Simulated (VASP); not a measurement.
# Al4Cu (I4/mmm) in VASP: a series of runs

Runs on Al4Cu. Level: PBE. Tasks: single point.

Program: VASP 6.6.1. These are calculated values, not measurements. Logs are shortened: lines on timing, memory, paths and dates and some standing lists are left out, and cuts for length are marked.

## Step 1: The cell of the first run

Symmetry: I4/mmm, No. 139, tetragonal system. Conventional cell: a = 3.111 Å, b = 3.111 Å, c = 15.554 Å, α = 90.00°, β = 90.00°, γ = 90.00°. Within 3.6 Å of Al (site symmetry 4mm) lie 4 Cu at 2.69 Å and 10 Al at 2.69 to 3.11 Å. Al (site symmetry 4mm) has 13 Al at 2.69 to 3.11 Å and 1 Cu at 3.11 Å within 3.6 Å. Cu (site symmetry 4/mmm) has 10 Al at 2.69 to 3.11 Å and 4 Cu at 3.11 Å within 3.6 Å.

## Step 2: Single point, PBE

Contents of INCAR:

```
SYSTEM = Al4Cu
PREC = Accurate ; ENCUT = 520
EDIFF = 1E-6 ; ISMEAR = 0
SIGMA = 0.1 ; LREAL = .False.
LASPH = .True. ; NELM = 60
ALGO = Normal ; ISIF = 2
LWAVE = .False. ; LCHARG = .True.
GGA = PE ; LELF = .True.
LVHAR = .True. ; NBANDS = 20
```

Contents of KPOINTS:

```
Automatic mesh
0
Gamma
  8 8 8
  0 0 0
```

Contents of POSCAR:

```
Al4Cu
1.0
   -1.5553916100      1.5553916100      7.7769580400
    1.5553916100     -1.5553916100      7.7769580400
    1.5553916100      1.5553916100     -7.7769580400
Al Cu
4 1
Direct
    0.6000000000      0.6000000000      0.0000000000
    0.2000000000      0.2000000000      0.0000000000
    0.8000000000      0.8000000000      0.0000000000
    0.4000000000      0.4000000000      0.0000000000
    0.0000000000      0.0000000000      0.0000000000
```

Potentials or basis: VASP PAW PBE potentials, release 64 (Al, Cu).

The run is started by

```bash
$ cat potpaw_PBE.64/Al/POTCAR potpaw_PBE.64/Cu/POTCAR > POTCAR
$ mpirun -np 1 vasp_std > vasp.out
```

OUTCAR:

```text
SYSTEM = Al4Cu
   PREC = Accurate
   ENCUT = 520
   EDIFF = 1E-6
   ISMEAR = 0
   LREAL = .False.
   LASPH = .True.
   NELM = 60
   ISIF = 2
   GGA = PE

 ion  position               nearest neighbor table
   1  0.600  0.600  0.000-   2 2.69   2 2.69   2 2.69   5 2.69   2 2.69   5 2.69   5 2.69   5 2.69
                             3 3.11   4 3.11
   2  0.200  0.200  0.000-   3 2.69   3 2.69   3 2.69   3 2.69   1 2.69   1 2.69   1 2.69   1 2.69
                             4 3.11
   3  0.800  0.800  0.000-   2 2.69   2 2.69   2 2.69   2 2.69   4 2.69   4 2.69   4 2.69   4 2.69
                             1 3.11
   4  0.400  0.400  0.000-   5 2.69   5 2.69   5 2.69   3 2.69   5 2.69   3 2.69   3 2.69   3 2.69
                             2 3.11   1 3.11
   5  0.000  0.000  0.000-   1 2.69   1 2.69   1 2.69   4 2.69   1 2.69   4 2.69   4 2.69   4 2.69

  LATTYP: Found a body centered tetragonal cell.
 ALAT       =     3.1107832200
 C/A-ratio  =     4.9999999936

  Lattice vectors:

 A1 = (  -1.5553916100,   1.5553916100,   7.7769580400)
 A2 = (   1.5553916100,  -1.5553916100,   7.7769580400)
 A3 = (   1.5553916100,   1.5553916100,  -7.7769580400)

Analysis of symmetry for initial positions (statically):
=====================================================================
 Subroutine PRICEL returns:
 Original cell was already a primitive cell.

 Routine SETGRP: Setting up the symmetry group for a
 body centered tetragonal supercell.

 Subroutine GETGRP returns: Found 16 space group operations
 (whereof 16 operations were pure point group operations)
 out of a pool of 16 trial point group operations.

The static configuration has the point symmetry D_4h.

Analysis of symmetry for dynamics (positions and initial velocities):
=====================================================================
 Subroutine PRICEL returns:
 Original cell was already a primitive cell.

 Routine SETGRP: Setting up the symmetry group for a
 body centered tetragonal supercell.

 Subroutine GETGRP returns: Found 16 space group operations
 (whereof 16 operations were pure point group operations)
 out of a pool of 16 trial point group operations.

The dynamic configuration has the point symmetry D_4h.

 Subroutine INISYM returns: Found 16 space group operations
 (whereof 16 operations are pure point group operations),
 and found     1 'primitive' translations

----------------------------------------------------------------------------------------

                                     Primitive cell

[... 98 lines left out ...]
   EDIFFG = 0.1E-04   stopping-criterion for IOM
   NSW    =      0    number of steps for IOM
   IBRION =     -1    ionic relax: 0-MD 1-quasi-New 2-CG
   NFREE  =      0    steps in history (QN), initial steepest desc. (CG)
   ISIF   =      2    stress and relaxation
   ISYM   =      2    0-nonsym 1-usesym 2-fastsym
   POTIM  = 0.5000    time-step for ionic-motion
   TEBEG  =    0.0;   TEEND  =   0.0 temperature during run
   PSTRESS=    0.0 pullay stress
   NELECT =      23.0000    total number of electrons
   NUPDOWN=      -1.0000    fix difference up-down
   EMIN   =  10.00;   EMAX   =-10.00  energy-range for DOS
   EFERMI =   0.00;   METHOD = LEGACY
   ISMEAR =     0;   SIGMA  =   0.10  broadening in eV -4-tet -1-fermi 0-gaus
   EFERMI_NEDOS =   21; number of points for ismear=-14 and -15
   IALGO  =     38    algorithm
   IMIX   =      4    mixing-type and parameters
     AMIX     =   0.40;   BMIX     =  1.00
     AMIX_MAG =   1.60;   BMIX_MAG =  1.00
  volume/ion in A,a.u.               =      15.05       101.57
  Fermi-wavevector in a.u.,A,eV,Ry     =   1.102726  2.083850 16.544753  1.216005
  Thomas-Fermi vector in A             =   2.239173
   LORBIT       =      0    0 simple, 1 ext, 2 COOP (PROOUT), +10 PAW based schemes
   GGA     = PE    functional components
   LHFCALC =     F    Hartree Fock is set to
   AEXX    =    0.0000 exact exchange contribution
   IVDW    =     0    specifies the selected vdW correction
   LEPSILON=     F    determine dielectric tensor
   LRPA    =     F    only Hartree local field effects (RPA)
 non-spin polarized calculation
 Gauss-broadening in eV      SIGMA  =   0.10
  energy-cutoff  :      520.00
  volume of cell :       75.26
 maximum number of plane-waves:      2056
   NGX = 31   NGY = 31   NGZ = 31

 number of electron      22.9999998 magnetization

 Free energy of the ion-electron system (eV)
  ---------------------------------------------------
  ext. energy  EPLUGINS =         0.00000000
  ---------------------------------------------------
  free energy    TOTEN  =       -18.34793216 eV

  energy without entropy =      -18.33475847  energy(sigma->0) =      -18.34134531

 E-fermi :   8.4015     XC(G=0): -10.7185

 val. band max:        8.3893891341   @ k =  -0.1250   0.2500   0.1250
 cond. band min:       8.4064181957   @ k =  -0.2500   0.2500   0.0000
 fundamental gap:      0.0170290616
 Fermi energy:         8.4014676061

 k-point     1 :       0.0000    0.0000    0.0000
  band No.  band energies     occupation
      1      -2.9832      2.00000
      2      -0.6356      2.00000
      3      -0.0184      2.00000
      4       4.3212      2.00000
      5       4.4864      2.00000
      6       5.0158      2.00000
[... 541 lines left out ...]
     19      13.7235      0.00000
     20      14.0006      0.00000

 [... further k-points ...]

------------------------ aborting loop because EDIFF is reached ----------------------------------------

  FORCE on cell =-STRESS in cart. coord.  units (eV):
  Direction    XX          YY          ZZ          XY          YZ          ZX
  --------------------------------------------------------------------------------------
  -------------------------------------------------------------------------------------
  Total        0.9829356      0.9829356      2.4147884      0.0000000      0.0000000      0.0000000
  in kB       20.9260088     20.9260088     51.4091479      0.0000000      0.0000000      0.0000000
  external PRESSURE =      31.0870552 kB  Pullay stress =       0.0000000 kB

 VOLUME and BASIS-vectors are now :
 -----------------------------------------------------------------------------
  energy-cutoff  :      520.00
  volume of cell :       75.26
      direct lattice vectors                 reciprocal lattice vectors
    -1.555391610  1.555391610  7.776958040     0.000000000  0.321462452  0.064292490
     1.555391610 -1.555391610  7.776958040     0.321462452  0.000000000  0.064292490
     1.555391610  1.555391610 -7.776958040     0.321462452  0.321462452  0.000000000

 POSITION                                       TOTAL-FORCE (eV/Angst)
 -----------------------------------------------------------------------------------
      0.00000      0.00000      9.33235        -0.000000     -0.000000     -1.117358
      0.00000      0.00000      3.11078         0.000000      0.000000     -0.068102
      0.00000      0.00000     12.44313         0.000000      0.000000      0.068102
      0.00000      0.00000      6.22157        -0.000000     -0.000000      1.117358
      0.00000      0.00000      0.00000         0.000000      0.000000      0.000000
 -----------------------------------------------------------------------------------
    total drift:                               -0.000000      0.000000     -0.000000

  FREE ENERGIE OF THE ION-ELECTRON SYSTEM (eV)
  ---------------------------------------------------
  free  energy   TOTEN  =       -18.3479321583 eV

  energy  without entropy=      -18.3347584651  energy(sigma->0) =      -18.34134531
```

OSZICAR:

```text
N       E                     dE             d eps       ncg     rms          rms(c)
DAV:   1     0.881606764920E+02    0.88161E+02   -0.89672E+03  2360   0.109E+03
DAV:   2    -0.155611734731E+02   -0.10372E+03   -0.97515E+02  2412   0.222E+02
DAV:   3    -0.214219920474E+02   -0.58608E+01   -0.55503E+01  3264   0.548E+01
DAV:   4    -0.215815009211E+02   -0.15951E+00   -0.15875E+00  3252   0.733E+00
DAV:   5    -0.215853965307E+02   -0.38956E-02   -0.38951E-02  3144   0.125E+00    0.203E+01
DAV:   6    -0.325676630695E+02   -0.10982E+02   -0.20467E+02  3020   0.307E+02    0.188E+01
DAV:   7    -0.201643493100E+02    0.12403E+02   -0.34100E+01  3272   0.779E+01    0.814E+00
DAV:   8    -0.184232425491E+02    0.17411E+01   -0.49756E+00  3360   0.589E+01    0.207E+00
DAV:   9    -0.183695333942E+02    0.53709E-01   -0.10048E+00  3724   0.233E+01    0.125E+00
DAV:  10    -0.183497877110E+02    0.19746E-01   -0.10874E-01  3552   0.621E+00    0.340E-01
DAV:  11    -0.183498677296E+02   -0.80019E-04   -0.16838E-03  2812   0.302E-01    0.322E-01
DAV:  12    -0.183479330298E+02    0.19347E-02   -0.54518E-03  3264   0.205E+00    0.431E-02
DAV:  13    -0.183479434521E+02   -0.10422E-04   -0.68671E-04  3696   0.420E-01    0.271E-02
DAV:  14    -0.183479454408E+02   -0.19887E-05   -0.13480E-05  3580   0.303E-02    0.278E-02
DAV:  15    -0.183479322340E+02    0.13207E-04   -0.38351E-05  3232   0.177E-01    0.333E-03
DAV:  16    -0.183479321583E+02    0.75722E-07   -0.34065E-06  2380   0.273E-02
   1 F= -.18347932E+02 E0= -.18341345E+02  d E =-.131737E-01
```

stdout:

```text
POSCAR found type information on POSCAR AlCu
 POSCAR found :  2 types and       5 ions
 scaLAPACK will be used
 LDA part: xc-table for (Slater+PW92), standard interpolation
 POSCAR, INCAR and KPOINTS ok, starting setup
 FFT: planning ... GRIDC
 FFT: planning ... GRID_SOFT
 FFT: planning ... GRID
 WAVECAR not read
 entering main loop
```

It took 13 min on 1 thread of Intel Xeon 8259CL, shared host; peak memory 0.51 GiB.

Results:

- Free energy: -18.3479 eV
- Pressure: 3.1 GPa
- Largest force: 1.117 eV/Å
- Band gap on the k mesh: zero (an odd number of electrons rules out a gap without spin polarisation)

Forces on the atoms (eV/Å):
```
Al   0.000  0.000 -1.117
Al   0.000  0.000 -0.068
Al   0.000  0.000  0.068
Al   0.000  0.000  1.117
Cu   0.000  0.000  0.000
```

Caveat: the cell stands under pressure; forces of over 1 eV/Å act on the atoms, so gaps and moduli don't describe the material at rest.

## Step 3: Single point, PBE

Contents of INCAR:

```
SYSTEM = Al4Cu
ALGO = Fast
EDIFF = 1E-6
ENCUT = 520
GGA = PE
ISIF = 2
ISMEAR = 0
LASPH = .True.
LCHARG = .True.
LELF = .True.
LREAL = .False.
LVHAR = .True.
LWAVE = .False.
NBANDS = 34
NELM = 60
PREC = Accurate
SIGMA = 0.2
```

Contents of KPOINTS:

```
k-points
0
Gamma
  8 4 8
  0 0 0
```

Contents of POSCAR:

```
Al4Cu
1.0
    0.0000000000     -2.8331526662      0.0000000000
    5.6663053324      0.0000000000      0.0000000000
   -1.4165763331      1.4165763331      9.5563277199
Al Cu
8 2
Direct
    0.5880348408      0.2940174204      0.1760696816
    0.5880348408      0.7940174204      0.1760696816
    0.1960745578      0.0980372789      0.3921491155
    0.1960745578      0.5980372789      0.3921491155
    0.8039254422      0.4019627211      0.6078508845
    0.8039254422      0.9019627211      0.6078508845
    0.4119651592      0.2059825796      0.8239303184
    0.4119651592      0.7059825796      0.8239303184
    1.0000000000      0.5000000000      0.0000000000
    1.0000000000      1.0000000000      1.0000000000
```

Potentials or basis: VASP PAW PBE potentials, release 64 (Al, Cu).

The run is started by

```bash
$ cat potpaw_PBE.64/Al/POTCAR potpaw_PBE.64/Cu/POTCAR > POTCAR
$ mpirun -np 1 vasp_std > vasp.out
```

It took 14 min on 1 thread of Intel Xeon 8259CL, shared host; peak memory 0.47 GiB.

The run converged. Its results:

| Item | Value |
| --- | --- |
| Free energy | -38.0994 eV |
| Pressure | 0.3 GPa |
| Largest force | 0.230 eV/Å |
| Band gap on the k mesh | zero (bands 23 and 24 overlap by 2.05 eV) |

Forces in eV/Å, atoms in the order of the input:
```
Al   0.000  0.000  0.078
Al   0.000  0.000  0.078
Al   0.000  0.000  0.230
Al   0.000  0.000  0.230
Al   0.000  0.000 -0.230
Al   0.000  0.000 -0.230
Al   0.000  0.000 -0.078
Al   0.000  0.000 -0.078
Cu   0.000  0.000  0.000
Cu   0.000  0.000  0.000
```

Stress tensor (GPa, compression positive):
```
 0.88  0.00  0.00
 0.00  0.88  0.00
 0.00  0.00 -0.95
```

Levels at points of the mesh, in eV from the Fermi level:
```
           k point  band 20  band 21  band 22  band 23  band 24  band 25  band 26  band 27
(0.00, 0.00, 0.00)    -3.27    -2.33    -1.80    -0.67     1.23     2.24     2.88     4.13
(0.50, 0.00, 0.00)    -1.80    -0.98    -0.97    -0.91    -0.83    -0.67     0.04     0.04
(0.00, 0.50, 0.00)    -2.33    -0.58    -0.58     0.07     0.07     2.30     2.30     3.23
(0.50, 0.50, 0.00)    -2.58    -1.72    -1.72    -0.83    -0.83     0.53     0.53     1.97
(0.00, 0.00, 0.50)    -2.33    -1.81    -1.80    -0.67     0.23     1.23     2.24     5.26
(0.00, 0.50, 0.50)    -0.99    -0.68    -0.68     0.51     0.51     1.47     1.47     1.64
```

The gap in the log of VASP goes by the Fermi energy; the results here count the filled bands.